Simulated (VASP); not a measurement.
# Sb (Pm-3m) in VASP: notebook, part 2 of 2

VASP 6.6.1. Earlier steps stand in the parts before.

### Step 6. Single point, PBEsol (24.11 Å³/atom)

This run uses another cell than the first one, of 24.11 Å³/atom.

Contents of INCAR:

```
ALGO = Normal
EDIFF = 1E-6
ENCUT = 500
GGA = PS
GGA_COMPAT = False
ISIF = 2
ISMEAR = -1
LASPH = True
LCHARG = True
LELF = True
LREAL = False
LVHAR = True
LWAVE = False
NBANDS = 8
NELM = 120
PREC = Accurate
SIGMA = 0.05
```

Contents of KPOINTS:

```
k-points
0
Gamma
  14 14 14
```

Contents of POSCAR:

```
Sb
1.0
    2.8887089236      0.0000000000      0.0000000000
    0.0000000000      2.8887089236      0.0000000000
    0.0000000000      0.0000000000      2.8887089236
Sb
1
Direct
    0.0000000000      0.0000000000      0.0000000000
```

Potentials or basis: VASP PAW PBE potentials, release 64 (Sb).

Started as:

```bash
> cat potpaw_PBE.64/Sb/POTCAR > POTCAR
> mpirun -np 1 vasp_std > vasp.out
```

OUTCAR:

```text
EDIFF = 1E-6
   ENCUT = 500
   GGA = PS
   ISIF = 2
   ISMEAR = -1
   LASPH = True
   LREAL = False
   NELM = 120
   PREC = Accurate

 ion  position               nearest neighbor table
   1  0.000  0.000  0.000-

  LATTYP: Found a simple cubic cell.
 ALAT       =     2.8887089236

  Lattice vectors:

 A1 = (   2.8887089236,   0.0000000000,   0.0000000000)
 A2 = (   0.0000000000,   2.8887089236,   0.0000000000)
 A3 = (   0.0000000000,   0.0000000000,   2.8887089236)

Analysis of symmetry for initial positions (statically):
=====================================================================
 Subroutine PRICEL returns:
 Original cell was already a primitive cell.

 Routine SETGRP: Setting up the symmetry group for a
 simple cubic supercell.

 Subroutine GETGRP returns: Found 48 space group operations
 (whereof 48 operations were pure point group operations)
 out of a pool of 48 trial point group operations.

The static configuration has the point symmetry O_h .

Analysis of symmetry for dynamics (positions and initial velocities):
=====================================================================
 Subroutine PRICEL returns:
 Original cell was already a primitive cell.

 Routine SETGRP: Setting up the symmetry group for a
 simple cubic supercell.

 Subroutine GETGRP returns: Found 48 space group operations
 (whereof 48 operations were pure point group operations)
 out of a pool of 48 trial point group operations.

The dynamic configuration has the point symmetry O_h .

 Subroutine INISYM returns: Found 48 space group operations
 (whereof 48 operations are pure point group operations),
 and found     1 'primitive' translations

----------------------------------------------------------------------------------------

                                     Primitive cell
[... 108 lines left out ...]
     AMIX     =   0.40;   BMIX     =  1.00
     AMIX_MAG =   1.60;   BMIX_MAG =  1.00
  volume/ion in A,a.u.               =      24.11       162.67
  Fermi-wavevector in a.u.,A,eV,Ry     =   0.969083  1.831302 12.777533  0.939122
  Thomas-Fermi vector in A             =   2.099106
   LORBIT       =      0    0 simple, 1 ext, 2 COOP (PROOUT), +10 PAW based schemes
   GGA     = PS    functional components
   LHFCALC =     F    Hartree Fock is set to
   AEXX    =    0.0000 exact exchange contribution
   IVDW    =     0    specifies the selected vdW correction
   LEPSILON=     F    determine dielectric tensor
   LRPA    =     F    only Hartree local field effects (RPA)
 non-spin polarized calculation
  energy-cutoff  :      500.00
  volume of cell :       24.11
 maximum number of plane-waves:       624
 NGX is ok and might be reduce to    24

 number of electron       5.0000000 magnetization

 Free energy of the ion-electron system (eV)
  ---------------------------------------------------
  ext. energy  EPLUGINS =         0.00000000
  ---------------------------------------------------
  free energy    TOTEN  =        -4.33711501 eV

  energy without entropy =       -4.33390630  energy(sigma->0) =       -4.33551065

 E-fermi :   9.9448     XC(G=0): -10.6769

 val. band max:        9.9049005588   @ k =   0.2857   0.2143   0.0714
 cond. band min:       9.9473491159   @ k =   0.3571   0.3571   0.3571
 fundamental gap:      0.0424485571
 Fermi energy:         9.9447942961

 k-point     1 :       0.0000    0.0000    0.0000
  band No.  band energies     occupation
      1      -4.3079      2.00000
      2      13.7445      0.00000
      3      13.7445      0.00000
      4      13.7445      0.00000
      5      17.1592      0.00000
      6      17.1592      0.00000
      7      19.4650      0.00000
      8      28.8630      0.00000
[... 243 lines left out ...]
 k-point    24 :       0.3571    0.2143    0.0000
  band No.  band energies     occupation
      1      -1.3149      2.00000
      2       5.4298      2.00000
      3      10.4628      0.00006
      4      16.6572      0.00000
      5      17.1577      0.00000
      6      20.1505      0.00000
      7      23.7983      0.00000
      8      23.8121      0.00000

 [... further k-points ...]

------------------------ aborting loop because EDIFF is reached ----------------------------------------

  FORCE on cell =-STRESS in cart. coord.  units (eV):
  Direction    XX          YY          ZZ          XY          YZ          ZX
  --------------------------------------------------------------------------------------
  -------------------------------------------------------------------------------------
  Total        2.4970237      2.4970237      2.4970237      0.0000000      0.0000000     -0.0000000
  in kB      165.9670588    165.9670588    165.9670588      0.0000000      0.0000000     -0.0000000
  external PRESSURE =     165.9670588 kB  Pullay stress =       0.0000000 kB

 VOLUME and BASIS-vectors are now :
 -----------------------------------------------------------------------------
  energy-cutoff  :      500.00
  volume of cell :       24.11
      direct lattice vectors                 reciprocal lattice vectors
     2.888708924  0.000000000  0.000000000     0.346175411  0.000000000  0.000000000
     0.000000000  2.888708924  0.000000000     0.000000000  0.346175411  0.000000000
     0.000000000  0.000000000  2.888708924     0.000000000  0.000000000  0.346175411

 POSITION                                       TOTAL-FORCE (eV/Angst)
 -----------------------------------------------------------------------------------
      0.00000      0.00000      0.00000         0.000000      0.000000      0.000000
 -----------------------------------------------------------------------------------
    total drift:                                0.000000      0.000000      0.000000

  FREE ENERGIE OF THE ION-ELECTRON SYSTEM (eV)
  ---------------------------------------------------
  free  energy   TOTEN  =        -4.3371150121 eV

  energy  without entropy=       -4.3339062973  energy(sigma->0) =       -4.33551065
```

Run time: 22 s. Hardware: 1 thread of Intel Xeon 8259CL, shared host; peak memory 0.15 GiB.

Results:

| Item | Value |
| --- | --- |
| Free energy | -4.3371 eV |
| Pressure | 16.6 GPa |
| Band gap on the k mesh | zero (an odd number of electrons rules out a gap without spin polarisation) |

Caveat: the cell stands under pressure; the PAW data sets were made with another functional, which shifts forces and pressure a little; spin-orbit coupling is left out, which moves the levels of the heavy elements; an odd number of electrons without spin polarisation forces a metal; a magnetic or distorted state may lie lower.

### Step 7. Summary

```csv
cell,gap on the mesh (eV),pressure (GPa)
"a = 2.346 Å, 1 atom",none,319.8
"a = 2.462 Å, 1 atom",none,189.6
"a = 2.692 Å, 1 atom",none,60.5
"a = 2.889 Å, 1 atom",none,16.6
```

Alike in all rows: task single point; level PBEsol; potentials or basis VASP PAW PBE potentials, release 64 (Sb); no spin polarisation; k mesh 14 × 14 × 14; cutoff (eV) 500; smearing fermi-dirac 0.05 eV.

Caveats: the cell stands under pressure; the PAW data sets were made with another functional, which shifts forces and pressure a little; spin-orbit coupling is left out, which moves the levels of the heavy elements; an odd number of electrons without spin polarisation forces a metal; a magnetic or distorted state may lie lower.

Absolute energies hang on the potentials; compare differences alone.

The gap in the log of VASP goes by the Fermi energy; the results here count the filled bands.